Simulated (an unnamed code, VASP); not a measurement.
# LiOs2: VASP beside the unnamed code

File INCAR:

```
SYSTEM = LiOs2
ALGO     = Fast           ! electronic algorithm
EDIFF    = 1E-6           ! SCF threshold, eV
EDIFFG   = -0.01          ! ionic threshold
ENCUT    = 600            ! plane-wave cutoff, eV
GGA      = PE             ! functional
IBRION   = 2              ! ionic algorithm
ISIF     = 3              ! what is computed and relaxed
ISMEAR   = 0              ! smearing method
LASPH    = .True.         ! aspherical terms in the spheres
LCHARG   = .False.        ! write CHGCAR
LREAL    = .False.        ! projectors in reciprocal space
LWAVE    = .False.        ! write WAVECAR
NELM     = 80             ! most SCF steps
NSW      = 100            ! ionic steps
PREC     = Accurate       ! precision mode
SIGMA    = 0.1            ! smearing width, eV
```

File KPOINTS:

```
k-points
0
Gamma
  12 12 6
  0 0 0
```

Contents of POSCAR:

```
LiOs2
1.0
    4.2092113814      0.0000000000      0.0000000000
   -2.1046056907      3.6452839862      0.0000000000
    0.0000000000      0.0000000000      5.8926994393
Li Os
2 4
Direct
    0.0000000000      0.0000000000      0.7500000000
    0.0000000000      0.0000000000      0.2500000000
    0.3333333333      0.6666666667      0.0455242360
    0.3333333333      0.6666666667      0.4544757640
    0.6666666667      0.3333333333      0.9544757640
    0.6666666667      0.3333333333      0.5455242360
```

Input for the unnamed code:

```yaml
crystal:
  lattice:
    - [4.2092113814, 0.0, 0.0]
    - [-2.1046056907, 3.6452839862, 0.0]
    - [0.0, 0.0, 5.8926994393]
  atoms:
    - { symbol: Li, position: [0.0, 0.0, 0.75] }
    - { symbol: Li, position: [0.0, 0.0, 0.25] }
    - { symbol: Os, position: [0.3333333333, 0.6666666667, 0.045524236] }
    - { symbol: Os, position: [0.3333333333, 0.6666666667, 0.454475764] }
    - { symbol: Os, position: [0.6666666667, 0.3333333333, 0.954475764] }
    - { symbol: Os, position: [0.6666666667, 0.3333333333, 0.545524236] }
basis:
  ecutwfc: 420
kpoints:
  mp_grid: { grid: [12, 12, 6] }
hamiltonian:
  xc: pbe
scf:
  occupations: { method: gaussian, width: 0.1 }
output:
  forces: true
  stress: true
  eigenvalues: true
  write_density: true
  write_potential: true
  elf: true
  volumetric_format: npy
relax:
  adjacent_minimum: "off"
  f_tol: 0.01
  max_steps: 80
  cell: { stress_tol: 0.05 }
```

Change from the starting cell: the structure that the rattled AlB2 type (P6/mmm, No. 191) fell into.

Alike in both runs: task relaxation of cell and atoms; functional PBE; k mesh 12 × 12 × 6; occupations gaussian, width 0.1 eV; no spin polarisation.

|  | VASP | unnamed code |
| --- | --- | --- |
| version | VASP 6.6.1 | unnamed code |
| potentials or method | VASP PAW PBE potentials, release 64 (Li_sv, Os) | scalar-relativistic, plane waves, PAW |
| plane-wave cutoff (eV) | 600 | 420 |
| valence electrons in the cell | 38 | 70 |

|  | VASP | unnamed code | unnamed code less VASP |
| --- | --- | --- | --- |
| gap on the k mesh at the Fermi level, each at its own relaxed structure (eV) | none | none | - |
| relaxed volume (Å³/atom) | 15.04 | 15.08 | +0.042 |
| relaxed length of the cell vector where the two differ most in proportion (Å) | 5.899 | 5.905 | +0.0064 |

A gap of «none» marks a metal or a gap that the smearing closes. VASP's potentials hold 38 valence electrons a cell and the unnamed code's 70, so a difference there can come from the potentials and not from the codes.

Spin-orbit coupling is off throughout. Noted on VASP's run: the cutoff is under 1.25 times that of the potentials, so the pressure is a little rough.

Run times:

|  | VASP | unnamed code |
| --- | --- | --- |
| wall time | not given | 60 s |
| run on | 1 core | 1 thread |
| processor | Intel Xeon 6975P-C (Granite Rapids) | Arm Neoverse V2 |
| launch command | `mpirun -np 1 vasp_std > vasp.out` | `dft run input.yaml --threads 1 --pin off --max-ram 2560MiB --backend cpu --events-out ev --progress --plain --runs-dir out` |

Each time is that of a single run on a shared host, so it is rough. The unnamed code's time covers its whole relaxation, of 4 steps. The unnamed code was a development build.
